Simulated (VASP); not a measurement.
# CsSnI3 (Pm-3m) in VASP: further runs, part 2 of 2

VASP 6.6.1. The steps go on from the part before.

### 3 Single point, PBEsol

INCAR reads:

```
ALGO = Normal
EDIFF = 1E-6
ENCUT = 500
GGA = PS
GGA_COMPAT = F
ISIF = 2
ISMEAR = 0
LASPH = T
LCHARG = F
LREAL = F
LWAVE = F
NBANDS = 30
NELM = 120
PREC = Accurate
SIGMA = 0.03
```

KPOINTS reads:

```
k-points
0
Gamma
  6 6 6
```

POSCAR reads:

```
CsSnI3
1.0
    6.2057000000      0.0000000000      0.0000000000
    0.0000000000      6.2057000000      0.0000000000
    0.0000000000      0.0000000000      6.2057000000
Cs Sn I
1 1 3
Direct
    0.0000000000      0.0000000000      0.0000000000
    0.5000000000      0.5000000000      0.5000000000
    0.0000000000      0.5000000000      0.5000000000
    0.5000000000      0.0000000000      0.5000000000
    0.5000000000      0.5000000000      0.0000000000
```

Potentials or basis: VASP PAW PBE potentials, release 64 (Cs_sv, Sn_d, I).

Run with:

```sh
$ cat potpaw_PBE.64/Cs_sv/POTCAR potpaw_PBE.64/Sn_d/POTCAR potpaw_PBE.64/I/POTCAR > POTCAR
$ mpirun -np 1 vasp_std > vasp.out
```

OUTCAR:

```text
EDIFF = 1E-6
   ENCUT = 500
   GGA = PS
   ISIF = 2
   ISMEAR = 0
   LASPH = T
   LREAL = F
   NELM = 120
   PREC = Accurate

 ion  position               nearest neighbor table
   1  0.000  0.000  0.000-
   2  0.500  0.500  0.500-   3 3.10   4 3.10   5 3.10   5 3.10   4 3.10   3 3.10
   3  0.000  0.500  0.500-   2 3.10   2 3.10
   4  0.500  0.000  0.500-   2 3.10   2 3.10
   5  0.500  0.500  0.000-   2 3.10   2 3.10

  LATTYP: Found a simple cubic cell.
 ALAT       =     6.2057000000

  Lattice vectors:

 A1 = (   6.2057000000,   0.0000000000,   0.0000000000)
 A2 = (   0.0000000000,   6.2057000000,   0.0000000000)
 A3 = (   0.0000000000,   0.0000000000,   6.2057000000)

Analysis of symmetry for initial positions (statically):
=====================================================================
 Subroutine PRICEL returns:
 Original cell was already a primitive cell.

 Routine SETGRP: Setting up the symmetry group for a
 simple cubic supercell.

 Subroutine GETGRP returns: Found 48 space group operations
[... 164 lines left out ...]

  energy without entropy =      -15.06577043  energy(sigma->0) =      -15.06577043

 E-fermi :   2.9019     XC(G=0):  -7.6887

 val. band max:        2.7765439465   @ k =   0.5000   0.5000   0.5000
 cond. band min:       3.0333347423   @ k =   0.5000   0.5000   0.5000
 fundamental gap:      0.2567907958
 Fermi energy:         2.9018706812

 k-point     1 :       0.0000    0.0000    0.0000
  band No.  band energies     occupation
      1     -19.4986      2.00000
      2     -19.2283      2.00000
      3     -19.2283      2.00000
      4     -19.2067      2.00000
      5     -19.2067      2.00000
      6     -19.2067      2.00000
[... 649 lines left out ...]
     29       6.7153      0.00000
     30       7.9595      0.00000

------------------------ aborting loop because EDIFF is reached ----------------------------------------

  FORCE on cell =-STRESS in cart. coord.  units (eV):
  Direction    XX          YY          ZZ          XY          YZ          ZX
  --------------------------------------------------------------------------------------
  -------------------------------------------------------------------------------------
  Total       -0.8342351     -0.8342351     -0.8342351      0.0000000     -0.0000000     -0.0000000
  in kB       -5.5927665     -5.5927665     -5.5927665      0.0000000     -0.0000000     -0.0000000
  external PRESSURE =      -5.5927665 kB  Pullay stress =       0.0000000 kB

 VOLUME and BASIS-vectors are now :
 -----------------------------------------------------------------------------
  energy-cutoff  :      500.00
  volume of cell :      238.99
      direct lattice vectors                 reciprocal lattice vectors
     6.205700000  0.000000000  0.000000000     0.161142176  0.000000000  0.000000000
     0.000000000  6.205700000  0.000000000     0.000000000  0.161142176  0.000000000
     0.000000000  0.000000000  6.205700000     0.000000000  0.000000000  0.161142176

 POSITION                                       TOTAL-FORCE (eV/Angst)
 -----------------------------------------------------------------------------------
      0.00000      0.00000      0.00000         0.000000      0.000000      0.000000
      3.10285      3.10285      3.10285         0.000000      0.000000      0.000000
      0.00000      3.10285      3.10285         0.000000      0.000000      0.000000
      3.10285      0.00000      3.10285         0.000000      0.000000      0.000000
      3.10285      3.10285      0.00000         0.000000      0.000000      0.000000
 -----------------------------------------------------------------------------------
    total drift:                                0.000000     -0.000000     -0.000000

  FREE ENERGIE OF THE ION-ELECTRON SYSTEM (eV)
  ---------------------------------------------------
  free  energy   TOTEN  =       -15.0657704320 eV

  energy  without entropy=      -15.0657704320  energy(sigma->0) =      -15.06577043
```

OSZICAR:

```text
N       E                     dE             d eps       ncg     rms          rms(c)
DAV:   1     0.336652840787E+03    0.33665E+03   -0.17669E+04  1200   0.129E+03
DAV:   2     0.274757678338E+02   -0.30918E+03   -0.29622E+03  1360   0.269E+02
DAV:   3    -0.136171434402E+02   -0.41093E+02   -0.40692E+02  1444   0.111E+02
DAV:   4    -0.152596984072E+02   -0.16426E+01   -0.16383E+01  1500   0.256E+01
DAV:   5    -0.153138238434E+02   -0.54125E-01   -0.54119E-01  1836   0.453E+00    0.437E+00
DAV:   6    -0.150850775706E+02    0.22875E+00   -0.35758E-01  1554   0.334E+00    0.277E+00
DAV:   7    -0.150638927549E+02    0.21185E-01   -0.25546E-01  1546   0.214E+00    0.896E-01
DAV:   8    -0.150656423552E+02   -0.17496E-02   -0.39967E-02  1434   0.131E+00    0.290E-01
DAV:   9    -0.150655597696E+02    0.82586E-04   -0.34460E-03  1540   0.449E-01    0.105E-01
DAV:  10    -0.150657314961E+02   -0.17173E-03   -0.55586E-04  1466   0.131E-01    0.340E-02
DAV:  11    -0.150657787806E+02   -0.47284E-04   -0.32278E-04  1498   0.119E-01    0.424E-02
DAV:  12    -0.150657732867E+02    0.54939E-05   -0.33057E-05  1528   0.264E-02    0.273E-02
DAV:  13    -0.150657713861E+02    0.19006E-05   -0.41027E-06  1394   0.125E-02    0.736E-03
DAV:  14    -0.150657704320E+02    0.95413E-06   -0.40409E-06  1492   0.145E-02
   1 F= -.15065770E+02 E0= -.15065770E+02  d E =-.313938E-11
```

stdout:

```text
POSCAR found type information on POSCAR CsSnI
 POSCAR found :  3 types and       5 ions
 scaLAPACK will be used
 -----------------------------------------------------------------------------
|                                                                             |
|                                                                             |
|     You enforced a specific xc type in the INCAR file but a different       |
|     I HOPE YOU KNOW WHAT YOU ARE DOING!                                     |
|                                                                             |
 -----------------------------------------------------------------------------

 LDA part: xc-table for (Slater+PW92), standard interpolation
 POSCAR, INCAR and KPOINTS ok, starting setup
 FFT: planning ... GRIDC
 FFT: planning ... GRID_SOFT
 FFT: planning ... GRID
 WAVECAR not read
 entering main loop
```

Wall time 2.6 min (1 thread of Intel Xeon 8481C, shared host); peak memory 0.4 GiB.

Results:

```
Free energy            : -15.0658 eV
Pressure               : -0.6 GPa
Band gap on the k mesh : 0.26 eV
```

Levels at points of the mesh, in eV from the valence-band top:
| k point | band 18 | band 19 | band 20 | band 21 | band 22 | band 23 | band 24 | band 25 | band 26 | band 27 |
| --- | --- | --- | --- | --- | --- | --- | --- | --- | --- | --- |
| (0.00, 0.00, 0.00) | -2.34 | -2.34 | -2.18 | -2.18 | -2.18 | 2.06 | 3.03 | 3.03 | 3.35 | 3.35 |
| (0.50, 0.00, 0.00) | -2.59 | -2.51 | -2.31 | -2.31 | -1.58 | 1.05 | 3.64 | 3.80 | 4.14 | 4.21 |
| (0.50, 0.50, 0.00) | -2.66 | -2.66 | -2.54 | -1.75 | -0.78 | 0.72 | 0.72 | 3.93 | 4.14 | 4.31 |
| (0.50, 0.50, 0.50) | -2.53 | -1.73 | -1.73 | -1.73 | 0.00 | 0.26 | 0.26 | 0.26 | 2.90 | 3.94 |

Caveat: semilocal functionals underestimate gaps, and a narrow one can read as zero; the PAW data sets were made with another functional, which shifts forces and pressure a little; spin-orbit coupling is left out, which moves the levels of the heavy elements.
